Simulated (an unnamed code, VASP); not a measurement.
**Two plane-wave programs on CdTe**

INCAR

```
PREC = Accurate ; ENCUT = 500
EDIFF = 1E-6 ; ISMEAR = 0
SIGMA = 0.05 ; LREAL = False
LASPH = True ; NELM = 120
ALGO = Normal ; ISIF = 2
LWAVE = False ; LCHARG = True
GGA = PS ; LELF = True
LVHAR = True ; NBANDS = 16
GGA_COMPAT = False
```

Contents of KPOINTS:

```
Automatic mesh
0
Gamma
  8 8 8
```

File POSCAR:

```
CdTe
1.0
    0.0000000000      3.2690065635      3.2690065635
    3.2446715270      0.0243350365      3.2446715270
    3.2446715270      3.2446715270      0.0243350365
Cd Te
1 1
Direct
    0.0000000000      0.0000000000      0.0000000000
    0.7500000000      0.7500000000      0.7500000000
```

Input for the unnamed code:

```yaml
crystal:
  lattice:
    - [0.0, 3.2690065635, 3.2690065635]
    - [3.244671527, 0.0243350365, 3.244671527]
    - [3.244671527, 3.244671527, 0.0243350365]
  atoms:
    - { symbol: Cd, position: [0.0, 0.0, 0.0] }
    - { symbol: Te, position: [0.75, 0.75, 0.75] }
basis:
  ecutwfc: 420
kpoints:
  mp_grid: { grid: [8, 8, 8] }
hamiltonian:
  xc: pbesol
scf:
  occupations: { method: gaussian, width: 0.05 }
output:
  forces: true
  stress: true
  eigenvalues: true
```

Change from the starting cell: strain +0.0150 x Voigt [0, 0, 0, 1, 0, 0], atoms carried along.

Alike in both runs: task single point; functional PBEsol; k mesh 8 × 8 × 8; occupations gaussian, width 0.05 eV; no spin polarisation.

|  | VASP | unnamed code |
| --- | --- | --- |
| version | VASP 6.6.1 | unnamed code |
| potentials or method | VASP PAW PBE potentials, release 64 (Cd, Te), cutoff 500 eV | scalar-relativistic, plane waves, PAW |
| valence electrons in the cell | 18 | 36 |

The unnamed code gave:

```
gap on the k mesh at the Fermi level (eV)                     : 0.63
least direct gap on the mesh (eV)                             : 0.63
pressure (GPa)                                                : 0.0
traceless stress, the component that is largest in VASP (GPa) : -0.56
rms of the force components (eV/Å)                            : 0.050
```

Task: Which values does VASP return?

Result: gap on the k mesh at the Fermi level (eV): 0.63; least direct gap on the mesh (eV): 0.63; pressure (GPa): 0.2; traceless stress, the component that is largest in VASP (GPa): -0.57; rms of the force components (eV/Å): 0.051.

VASP's potentials were made for PBE, not for PBEsol. Atom by atom the forces differ by 0.001 eV/Å (rms over components). VASP's potentials hold 18 valence electrons a cell and the unnamed code's 36, so a difference there can come from the potentials and not from the codes.

Spin-orbit coupling is off throughout.

Cost of the runs:

- unnamed code: 3.9 s of wall time on 1 thread of an AMD EPYC 9R45 (Zen 5), started by `dft run input.yaml --threads 1 --pin off --max-ram 2560MiB --backend cpu --events-out ev --progress --plain --runs-dir out`.

Each run was timed once on a shared host, so it is rough. A time includes anything else that the run computed. The unnamed code was a development build.
